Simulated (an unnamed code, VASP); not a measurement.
H7C2Cl in VASP and in the unnamed code

```
CELL_PARAMETERS angstrom
8.80227 0.00000 0.00000
0.00000 8.80227 0.00000
0.00000 0.00000 8.80227
ATOMIC_POSITIONS crystal
C 0.50412 0.94707 0.18935
C 0.57936 0.23664 0.88459
C 0.17917 0.47316 0.84887
C 0.49492 0.71056 0.69940
C 0.01801 0.81655 0.52471
C 0.32815 0.49906 0.34684
C 0.12433 0.01777 0.90551
C 0.06791 0.20256 0.30134
H 0.61836 0.93344 0.23687
H 0.50903 0.92996 0.06614
H 0.46359 0.06241 0.21367
H 0.42796 0.86264 0.24019
H 0.65639 0.33440 0.88301
H 0.59311 0.17641 0.99230
H 0.60678 0.15996 0.79023
H 0.46178 0.27630 0.87395
H 0.21547 0.35461 0.84538
H 0.06599 0.48171 0.79772
H 0.26000 0.54211 0.78501
H 0.17551 0.51240 0.96697
H 0.46800 0.78906 0.60643
H 0.47115 0.59400 0.66244
H 0.42741 0.73805 0.80044
H 0.61595 0.71945 0.72610
H 0.95141 0.92067 0.51216
H 0.10757 0.83333 0.60906
H 0.06652 0.78247 0.41538
H 0.28087 0.59164 0.27831
H 0.29226 0.39118 0.29942
H 0.28888 0.50769 0.46493
H 0.11093 0.06441 0.02026
H 0.08112 0.90068 0.90131
H 0.24442 0.02242 0.87073
H 0.09475 0.24556 0.41514
H 0.14223 0.10599 0.27466
H 0.08172 0.29156 0.21550
Cl 0.89520 0.66891 0.58947
Cl 0.53029 0.50055 0.33818
Cl 0.01084 0.13058 0.77830
Cl 0.87285 0.14693 0.29801
```

Alike in both runs: functional PBE; k mesh 1 × 1 × 1; occupations fermi-dirac, width 0.05 eV; no spin polarisation.

The unnamed code relaxed the structure, and its values are those at the end. VASP's run is a single point on that final structure, the one shown.

```csv
,VASP,unnamed code
version,VASP 6.6.1,unnamed code
potentials or method,"VASP PAW PBE potentials, release 64 (C, H, Cl)","scalar-relativistic, plane waves, PAW"
plane-wave cutoff (eV),520,420
valence electrons in the cell,88,88
```

|  | VASP | unnamed code | unnamed code less VASP |
| --- | --- | --- | --- |
| rms of the force components (eV/Å) | 0.064 | 0.066 | +0.0017 |

Cost of the runs:

- unnamed code: 13 s of wall time on 1 thread of an Arm Neoverse V1, started by `dft run input.yaml --threads 1 --pin off --max-ram 3072MiB --backend cpu --events-out ev --progress --plain --runs-dir out`.

Each time is that of a single run on a host shared with other jobs, which can slow it. The unnamed code's time covers its whole relaxation, of 3 steps. The unnamed code was a development build. These times show the scale of the cost.
